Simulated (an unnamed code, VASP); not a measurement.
**Two plane-wave programs on PtCS2**

```
CELL_PARAMETERS angstrom
3.54131 0.00000 0.00000
-1.77065 3.06686 0.00000
0.00000 0.00000 19.48388
ATOMIC_POSITIONS crystal
Pt 0.00000 0.00000 0.26904
S 0.33333 0.66667 0.33278
S 0.66667 0.33333 0.20530
C 0.22222 0.77778 0.51601
```

Alike in both runs: task single point; functional PBE; dispersion D3(BJ); k mesh 9 × 9 × 1; occupations gaussian, width 0.05 eV; collinear spin.

|  | VASP | unnamed code |
| --- | --- | --- |
| version | VASP 6.6.1 | unnamed code |
| potentials or method | VASP PAW PBE potentials, release 64 (Pt, S, C) | scalar-relativistic, plane waves, PAW |
| plane-wave cutoff (eV) | 520 | 420 |
| valence electrons in the cell | 26 | 34 |

```csv
,VASP,unnamed code,unnamed code less VASP
gap on the k mesh at the Fermi level (eV),none,none,-
rms of the force components (eV/Å),0.024,0.024,+0.0002
net moment per atom (μB),0.50,0.50,0.000
size of the moment on the site where the two differ most (μB),0.96,1.80,+0.838
"work function, face that differs most (eV)",6.06,6.07,+0.006
```

Site moments also hang on the region over which each program counts them. Atom by atom the forces differ by 0.016 eV/Å (rms over components). A gap of «none» marks a metal or a gap that the smearing closes. VASP's potentials hold 26 valence electrons a cell and the unnamed code's 34, so a difference there can come from the potentials and not from the codes. The unnamed code's warnings: stability check not made.

Spin-orbit coupling is off throughout.

Time and hardware:

|  | VASP | unnamed code |
| --- | --- | --- |
| wall time | not given | 37 s |
| run on | 1 core | 1 thread |
| processor | Intel Xeon 8259CL | Arm Neoverse V2 |
| launch command | `mpirun -np 1 vasp_std > vasp.out` | `dft run input.yaml --threads 1 --pin off --max-ram 3072MiB --backend cpu --events-out ev --progress --plain --runs-dir out` |

Each run was timed once on a shared host, so it is rough. A run may also have computed things that aren't shown. The unnamed code was a development build. These times show the scale of the cost.
